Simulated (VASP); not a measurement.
# Al7Ga9N16 (P1) in VASP: further runs

The runs below take Al7Ga9N16 through single point, with PBEsol.

Everything below comes from runs of VASP 6.6.1. Logs are shortened: lines on timing, memory, paths and dates and some standing lists are left out, and cuts for length are marked.

### 1 The cell of the first run

The typed cell holds 96 atoms: a = 9.457 Å, b = 10.920 Å, c = 10.193 Å, α = 90.00°, β = 90.00°, γ = 90.00°.

### 2 Single point, PBEsol

INCAR reads:

```
PREC = Accurate ; ENCUT = 700
EDIFF = 1E-6 ; ISMEAR = -1
SIGMA = 0.05 ; LREAL = Auto
LASPH = T ; NELM = 120
ALGO = Normal ; ISIF = 2
LWAVE = F ; LCHARG = F
GGA = PS ; NBANDS = 381
ISYM = -1 ; GGA_COMPAT = F
KPAR = 1
```

KPOINTS reads:

```
explicit points
1
Reciprocal
  0.25000000   0.25000000   0.25000000 1
```

POSCAR reads:

```
Al7Ga9N16
1.0
    9.4572500000      0.0000000000      0.0000000000
    0.0000000000     10.9202920000      0.0000000000
    0.0000000000      0.0000000000     10.1933970000
Ga Al N
27 21 48
Direct
    0.1674640000      0.0795490000      0.2481830000
    0.0031570000      0.3332460000      0.7470900000
    0.4935290000      0.0842280000      0.2508950000
    0.4973740000      0.0839030000      0.7480340000
    0.3339960000      0.3332650000      0.2483520000
    0.3307790000      0.3316850000      0.7500510000
    0.1676940000      0.5803490000      0.7504870000
    0.0004170000      0.8329440000      0.2509740000
    0.6634390000      0.3362870000      0.7516560000
    0.5021830000      0.5838030000      0.7508720000
    0.3365890000      0.8335760000      0.7493470000
    0.8322970000      0.5856990000      0.2505670000
    0.8302880000      0.5846100000      0.7494660000
    0.6649250000      0.8326110000      0.2479260000
    0.6681560000      0.8322600000      0.7513730000
    0.9994210000      0.1654520000      0.5010970000
    0.1633870000      0.4167150000      0.4999510000
    0.0026810000      0.6667200000      0.9950080000
    0.6668100000      0.1683370000      0.0012940000
    0.5036630000      0.4185870000      0.0018190000
    0.3317310000      0.6627050000      0.9996920000
    0.1675170000      0.9152380000      0.5021310000
    0.8300740000      0.4115060000      0.0000180000
    0.6669340000      0.6632960000      0.5012680000
    0.6669570000      0.6675190000      0.9990680000
    0.5006330000      0.9154080000      0.4995760000
    0.8357340000      0.9163300000      0.0018240000
    0.1653450000      0.0837420000      0.7480340000
    0.9953850000      0.3358680000      0.2491220000
    0.1639850000      0.5853920000      0.2467170000
    0.9987810000      0.8339310000      0.7518170000
    0.8331830000      0.0844130000      0.2490100000
    0.8370060000      0.0817750000      0.7455760000
    0.6655580000      0.3324340000      0.2470750000
    0.5013980000      0.5805580000      0.2499360000
    0.3365330000      0.8345980000      0.2509520000
    0.0006530000      0.1663640000      0.9995150000
    0.3345730000      0.1694180000      0.4985030000
    0.3319760000      0.1647020000      0.0003100000
    0.1632910000      0.4130540000      0.9963550000
    0.9988650000      0.6654470000      0.4979460000
    0.6670850000      0.1651320000      0.5024520000
    0.4981920000      0.4168710000      0.4985190000
    0.3314630000      0.6679490000      0.5017820000
    0.1675470000      0.9179070000      0.9994850000
    0.8353350000      0.4150410000      0.4981500000
    0.5015280000      0.9144320000      0.9978870000
    0.8307560000      0.9179830000      0.4975960000
    0.9994690000      0.1681780000      0.1877270000
    0.9996510000      0.1666360000      0.6887250000
    0.3315440000      0.1655510000      0.1894600000
    0.3307710000      0.1688950000      0.6882510000
    0.1655600000      0.4147100000      0.1884080000
    0.1669140000      0.4180780000      0.6906850000
    0.9992140000      0.6694690000      0.1900300000
    0.0028380000      0.6653570000      0.6912740000
    0.6640900000      0.1662420000      0.1907360000
    0.6657030000      0.1654200000      0.6855840000
    0.5006070000      0.4191680000      0.1905510000
    0.4991030000      0.4186690000      0.6882430000
    0.3341100000      0.6656250000      0.1880830000
    0.3334950000      0.6655810000      0.6907090000
    0.1681690000      0.9144770000      0.1924440000
    0.1651200000      0.9148620000      0.6888590000
    0.8330030000      0.4206690000      0.1901740000
    0.8359270000      0.4180440000      0.6872280000
    0.6673630000      0.6649550000      0.1924190000
    0.6689760000      0.6659130000      0.6879750000
    0.4960410000      0.9134460000      0.1905960000
    0.4970240000      0.9151930000      0.6895700000
    0.8351010000      0.9158960000      0.1895880000
    0.8318160000      0.9170380000      0.6864820000
    0.1678100000      0.0851370000      0.4373270000
    0.1686780000      0.0842990000      0.9414400000
    0.0003980000      0.3342920000      0.4388210000
    0.0012080000      0.3354490000      0.9404920000
    0.5010250000      0.0833450000      0.4401730000
    0.5000970000      0.0875210000      0.9409260000
    0.3320860000      0.3350200000      0.4359570000
    0.3339640000      0.3322760000      0.9378250000
    0.1660040000      0.5848730000      0.4378490000
    0.1704900000      0.5825250000      0.9363290000
    0.9989050000      0.8305370000      0.4383730000
    0.0048760000      0.8365380000      0.9419300000
    0.8349360000      0.0835150000      0.4385680000
    0.8318870000      0.0806220000      0.9355410000
    0.6666620000      0.3317220000      0.4410890000
    0.6682010000      0.3344370000      0.9363030000
    0.5019270000      0.5844000000      0.4353260000
    0.4988790000      0.5863720000      0.9389580000
    0.3337610000      0.8311700000      0.4384640000
    0.3341320000      0.8308850000      0.9366630000
    0.8353510000      0.5840390000      0.4382030000
    0.8302490000      0.5839560000      0.9397130000
    0.6691890000      0.8328240000      0.4373050000
    0.6651310000      0.8308370000      0.9378660000
```

Potentials or basis: VASP PAW PBE potentials, release 64 (Ga_d, Al, N).

Command:

```
$ cat potpaw_PBE.64/Ga_d/POTCAR potpaw_PBE.64/Al/POTCAR potpaw_PBE.64/N/POTCAR > POTCAR
$ mpirun -np 4 vasp_std > vasp.out
```

OUTCAR:

```text
PREC = Accurate
   ENCUT = 700
   EDIFF = 1E-6
   ISMEAR = -1
   LREAL = Auto
   LASPH = T
   NELM = 120
   ISIF = 2
   GGA = PS
   ISYM = -1

 ion  position               nearest neighbor table
   1  0.167  0.080  0.248-  63 1.89  51 1.91  73 1.93  49 1.96  45 3.09  39 3.11  36 3.12  37 3.13

   2  0.003  0.333  0.747-  54 1.89  50 1.91  66 1.93  76 1.97  40 3.08  46 3.12  28 3.13
   3  0.494  0.084  0.251-  51 1.88  77 1.93  57 1.94  69 1.96  38 3.08  39 3.10  36 3.10
   4  0.497  0.084  0.748-  52 1.93  58 1.93  70 1.94  78 1.97  42 3.10  38 3.12  39 3.14  28 3.14
[... 14 lines left out ...]
  15  0.668  0.832  0.751-  96 1.90  72 1.92  68 1.93  70 1.96  47 3.10  31 3.13
  16  0.999  0.165  0.501-  85 1.90  50 1.91  73 1.93  75 1.95  33 3.07  28 3.10  46 3.14  48 3.14
                            32 3.14
  17  0.163  0.417  0.500-  75 1.89  79 1.94  81 1.94  54 1.94  46 3.10  41 3.13  29 3.14
  18  0.003  0.667  0.995-  82 1.93  84 1.93  94 1.95  55 1.99  31 3.08  30 3.11
  19  0.667  0.168  0.001-  78 1.91  88 1.93  57 1.93  86 1.95  34 3.08  32 3.11
  20  0.504  0.419  0.002-  59 1.92  88 1.93  90 1.94  80 1.97  34 3.08  35 3.09
  21  0.332  0.663  1.000-  82 1.87  90 1.89  61 1.92  92 1.95  30 3.09
  22  0.168  0.915  0.502-  64 1.90  91 1.93  83 1.95  73 1.97  28 3.11  44 3.11  31 3.13
  23  0.830  0.412  0.000-  88 1.86  76 1.92  65 1.94  94 1.98  34 3.08  29 3.09  37 3.13
  24  0.667  0.663  0.501-  68 1.90  89 1.91  93 1.92  95 1.96  43 3.13  35 3.14  41 3.14
  25  0.667  0.668  0.999-  96 1.89  94 1.89  90 1.92  67 1.97  47 3.12
  26  0.501  0.915  0.500-  91 1.93  77 1.93  70 1.94  95 1.94  36 3.10  48 3.12  44 3.14
  27  0.836  0.916  0.002-  71 1.91  86 1.92  84 1.92  96 1.97  31 3.11  32 3.12  45 3.14
  28  0.165  0.084  0.748-  50 1.91  52 1.92  64 1.94  74 1.97  16 3.10  33 3.11  22 3.11   2 3.13
                             6 3.13  37 3.13  45 3.14   4 3.14  39 3.14  38 3.15  31 3.15
  29  0.995  0.336  0.249-  65 1.89  53 1.93  75 1.93  49 1.94  46 3.08  23 3.09  34 3.12  12 3.13
                            17 3.14  40 3.14  32 3.15  37 3.15  30 3.16
  30  0.164  0.585  0.247-  55 1.90  61 1.93  81 1.95  53 1.96  21 3.09  18 3.11   8 3.11  41 3.12
                            12 3.14  29 3.16  40 3.17  36 3.17  44 3.18  35 3.19
  31  0.999  0.834  0.752-  64 1.92  84 1.94  72 1.94  56 1.94  18 3.08  33 3.11  27 3.11  45 3.12
                            15 3.13  22 3.13  28 3.15  41 3.18  48 3.18
  32  0.833  0.084  0.249-  49 1.92  57 1.93  85 1.93  71 1.94  19 3.11  27 3.12  48 3.12  37 3.13
                            34 3.14  16 3.14  29 3.15  42 3.15
  33  0.837  0.082  0.746-  50 1.89  72 1.90  86 1.94  58 1.96  16 3.07  42 3.09  48 3.10  28 3.11
                            31 3.11  37 3.15
  34  0.666  0.332  0.247-  57 1.90  59 1.91  65 1.94  87 1.98  20 3.08  19 3.08  23 3.08  29 3.12
                            35 3.12   5 3.14  32 3.14  43 3.15  46 3.15  42 3.18
  35  0.501  0.581  0.250-  59 1.86  89 1.89  67 1.91  61 1.94  20 3.09  43 3.10  34 3.12  12 3.13
                             5 3.13  24 3.14  44 3.18  36 3.18  30 3.19
  36  0.337  0.835  0.251-  69 1.84  63 1.91  91 1.91  61 1.95  26 3.10   3 3.10  14 3.11   1 3.12
                            47 3.14  44 3.14  45 3.15  30 3.17  35 3.18
  37  0.001  0.166  1.000-  74 1.92  49 1.92  76 1.94  86 1.96  40 3.10  23 3.13  32 3.13  28 3.13
                             1 3.13  39 3.13  45 3.14  29 3.15  33 3.15
  38  0.335  0.169  0.499-  79 1.92  77 1.93  73 1.93  52 1.93   3 3.08  43 3.11   5 3.12   4 3.12
[... 336 lines left out ...]
  Thomas-Fermi vector in A             =   2.520198
   LORBIT       =      0    0 simple, 1 ext, 2 COOP (PROOUT), +10 PAW based schemes
   GGA     = PS    functional components
   LHFCALC =     F    Hartree Fock is set to
   AEXX    =    0.0000 exact exchange contribution
   IVDW    =     0    specifies the selected vdW correction
   LEPSILON=     F    determine dielectric tensor
   LRPA    =     F    only Hartree local field effects (RPA)
 non-spin polarized calculation
  energy-cutoff  :      700.00
  volume of cell :     1052.73
 maximum number of plane-waves:     44282
 NGX is ok and might be reduce to    84

 number of electron     654.0000047 magnetization

 Free energy of the ion-electron system (eV)
  ---------------------------------------------------
  ext. energy  EPLUGINS =         0.00000000
  ---------------------------------------------------
  free energy    TOTEN  =      -681.20139301 eV

  energy without entropy =     -681.20139301  energy(sigma->0) =     -681.20139301

 E-fermi :   6.7576     XC(G=0): -11.5871

 val. band max:        5.4745175235   @ k =   0.2500   0.2500   0.2500
 cond. band min:       9.2431502200   @ k =   0.2500   0.2500   0.2500
 fundamental gap:      3.7686326965
 Fermi energy:         6.7575904224

 k-point     1 :       0.2500    0.2500    0.2500
  band No.  band energies     occupation
      1     -10.0736      2.00000
      2      -9.8253      2.00000
      3      -9.7834      2.00000
      4      -9.6680      2.00000
      5      -9.5459      2.00000
      6      -9.4792      2.00000
[... 331 lines left out ...]
    338      10.7940      0.00000
    339      10.8631      0.00000
 [bands above 339 left out]

------------------------ aborting loop because EDIFF is reached ----------------------------------------

  FORCE on cell =-STRESS in cart. coord.  units (eV):
  Direction    XX          YY          ZZ          XY          YZ          ZX
  --------------------------------------------------------------------------------------
  -------------------------------------------------------------------------------------
  Total        3.4220907     -1.3267070      6.2465295      2.1571021      1.3763171      1.3442707
  in kB        5.2081567     -2.0191452      9.5067334      3.2829422      2.0946478      2.0458758
  external PRESSURE =       4.2319150 kB  Pullay stress =       0.0000000 kB

 VOLUME and BASIS-vectors are now :
 -----------------------------------------------------------------------------
  energy-cutoff  :      700.00
  volume of cell :     1052.73
      direct lattice vectors                 reciprocal lattice vectors
     9.457250000  0.000000000  0.000000000     0.105738983  0.000000000  0.000000000
     0.000000000 10.920292000  0.000000000     0.000000000  0.091572643  0.000000000
     0.000000000  0.000000000 10.193397000     0.000000000  0.000000000  0.098102723

 POSITION                                       TOTAL-FORCE (eV/Angst)
 -----------------------------------------------------------------------------------
      1.58375      0.86870      2.52983        -0.578530      0.606071      0.331017
      0.02986      3.63914      7.61538        -0.781564      0.254011      0.526186
      4.66743      0.91979      2.55747         0.838360     -0.567635      0.039548
      4.70379      0.91625      7.62501         0.363779      0.019666      0.372510
      3.15868      3.63935      2.53155        -0.510340      0.163560     -0.100386
      3.12826      3.62210      7.64557         0.600704      0.613588      0.108717
[... 88 lines left out ...]
      6.32869      9.09468      4.45762         0.156814      0.248735      0.548434
      6.29031      9.07298      9.56004        -0.030372      1.009292      0.611348
 -----------------------------------------------------------------------------------
    total drift:                               -0.018726      0.005739     -0.013268

  FREE ENERGIE OF THE ION-ELECTRON SYSTEM (eV)
  ---------------------------------------------------
  free  energy   TOTEN  =      -681.2013930141 eV

  energy  without entropy=     -681.2013930140  energy(sigma->0) =     -681.20139301
```

Wall time 16 min (4 MPI ranks of AMD EPYC 7R13 (Zen 3), shared host); peak memory 0.59 GiB.

Results:

* Free energy: -681.2014 eV
* Pressure: 0.4 GPa
* Largest force: 1.693 eV/Å
* Band gap on the k mesh: 3.77 eV

Forces on the atoms (eV/Å):
```
Ga  -0.579  0.606  0.331
Ga  -0.782  0.254  0.526
Ga   0.838 -0.568  0.040
Ga   0.364  0.020  0.373
Ga  -0.510  0.164 -0.100
Ga   0.601  0.614  0.109
Ga   0.017  0.868 -0.229
Ga   0.067  0.118  0.078
Ga   0.629 -0.525 -1.214
Ga  -0.426  0.080 -0.145
Ga  -0.964 -0.547  0.181
Ga   0.374  0.112 -0.030
Ga   1.059 -0.418  0.193
Ga   0.249 -0.020  0.309
Ga  -0.281  0.257 -0.497
Ga   0.383  0.267 -0.659
Ga   0.560  0.426 -0.249
Ga  -0.317 -0.131  0.640
Ga   0.090 -0.503 -0.292
Ga  -0.825 -0.012 -0.403
Ga   0.274  0.841  0.280
Ga  -0.267  0.162 -0.665
Ga   0.893  1.390  0.122
Ga   0.140  0.521 -0.622
Ga  -0.127 -0.320  0.756
Ga   0.068 -0.077 -0.117
Ga  -0.337 -0.130 -0.204
Al   0.284 -0.320  0.245
Al   0.870 -0.364  0.002
Al   0.497 -0.423  0.261
Al   0.181 -0.369 -0.377
Al   0.089 -0.186  0.051
Al  -1.058  0.221  0.421
Al   0.170  0.263  0.922
Al  -0.341  0.972 -0.019
Al  -0.792 -0.999 -0.048
Al  -0.246 -0.001 -0.063
Al  -0.217 -0.256 -0.110
Al   0.430  0.611 -0.026
Al   1.020  0.731  0.751
Al   0.305  0.189  0.490
Al   0.020  0.339 -0.755
Al   0.358  0.165 -0.089
Al   0.317 -0.511 -0.369
Al   0.636 -0.285  0.339
Al  -0.505  0.330  0.113
Al  -0.487  0.425  0.223
Al   0.576 -0.482 -0.068
N   -0.774  0.170 -0.157
N    0.275 -0.735  0.677
N   -0.020  0.324 -1.071
N   -0.615 -0.913 -0.748
N   -0.775  0.772 -0.496
N    0.138 -0.640 -0.558
N    0.639 -0.898 -0.543
N   -0.539  1.045 -0.718
N    0.754  0.388  0.291
N    0.795 -0.087  0.432
N    0.763 -0.483  0.134
N   -0.248 -0.293 -0.767
N   -0.038  0.090  1.019
N    0.217  0.092 -1.106
N    0.693 -0.272 -1.225
N   -0.448  0.833  0.943
N   -0.444 -1.488  0.215
N   -0.379 -0.355 -0.513
N   -1.022 -0.036 -0.582
N   -0.600  0.376  0.155
N    0.200  0.565 -1.125
N    0.930  0.397 -0.174
N   -0.483  1.048  0.285
N    0.921  0.146 -0.043
N    0.610 -0.020  0.702
N   -0.466 -0.191 -0.616
N   -0.892 -0.129 -0.593
N   -0.045 -1.186 -0.155
N   -0.231  0.685  0.507
N   -0.667 -1.236  0.144
N    0.699 -0.464  1.065
N   -0.495 -0.221  1.003
N    0.040  0.446 -0.194
N   -0.869 -1.245  0.747
N   -0.574  0.265  0.964
N   -0.040 -0.071 -1.047
N   -0.967 -0.400 -0.291
N    0.901  0.963 -0.263
N   -0.050  0.133 -0.505
N   -0.559 -0.336  0.612
N   -1.144 -0.630  0.481
N    0.507 -0.716  0.045
N    0.014 -0.301 -0.256
N   -0.070  1.112  1.048
N    0.368 -0.820  0.795
N    0.567 -0.439 -0.078
N    0.157  0.249  0.548
N   -0.030  1.009  0.611
```

Stress tensor (GPa, compression positive):
```
 0.52  0.33  0.20
 0.33 -0.20  0.21
 0.20  0.21  0.95
```

Levels at points of the mesh, in eV from the valence-band top:
| k point | band 325 | band 326 | band 327 | band 328 | band 329 | band 330 |
| --- | --- | --- | --- | --- | --- | --- |
| (0.25, 0.25, 0.25) | -0.25 | -0.02 | 0.00 | 3.77 | 4.66 | 4.73 |

Caveat: the PAW data sets were made with another functional, which shifts forces and pressure a little; a shifted mesh leaves out Γ, where band edges can lie.

(Continued in part 2 of 2.)
